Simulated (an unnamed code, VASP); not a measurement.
**Two plane-wave programs on GaN**

```
CELL_PARAMETERS angstrom
3.18000 0.00000 0.00000
-1.59000 2.75396 0.00000
0.00000 0.00000 5.16600
ATOMIC_POSITIONS crystal
Ga 0.33333 0.66667 0.00000
Ga 0.66667 0.33333 0.50000
N 0.27044 0.66667 0.37500
N 0.66667 0.33333 0.87500
```

Alike in both runs: task single point; functional PBE; k mesh 12 × 12 × 6; occupations gaussian, width 0.05 eV; no spin polarisation.

|  | VASP | unnamed code |
| --- | --- | --- |
| version | VASP 6.6.1 | unnamed code |
| potentials or method | VASP PAW PBE potentials, release 64 (Ga_d, N), cutoff 520 eV | scalar-relativistic, plane waves, PAW |
| valence electrons in the cell | 36 | 36 |

The unnamed code gave:

```
gap on the k mesh at the Fermi level (eV)                     : 1.83
least direct gap on the mesh (eV)                             : 1.83
pressure (GPa)                                                : 9.5
traceless stress, the component that is largest in VASP (GPa) : 7.50
rms of the force components (eV/Å)                            : 1.202
```

Problem. Estimate VASP's values.

Solution. gap on the k mesh at the Fermi level (eV): 1.84; least direct gap on the mesh (eV): 1.84; pressure (GPa): 9.5; traceless stress, the component that is largest in VASP (GPa): 7.36; rms of the force components (eV/Å): 1.179.

Atom by atom the forces differ by 0.023 eV/Å (rms over components). The functional is the same, so the differences come from potentials, cutoffs and numerics.

Run times:

- unnamed code: 22 s of wall time on 1 thread of an Intel Xeon Platinum 8488C (Sapphire Rapids), started by `dft run input.yaml --threads 1 --pin off --max-ram 2560MiB --backend cpu --events-out ev --progress --plain --runs-dir out`.

Each time is that of a single run on a shared host, so it is rough. A time includes anything else that the run computed. The unnamed code was a development build.
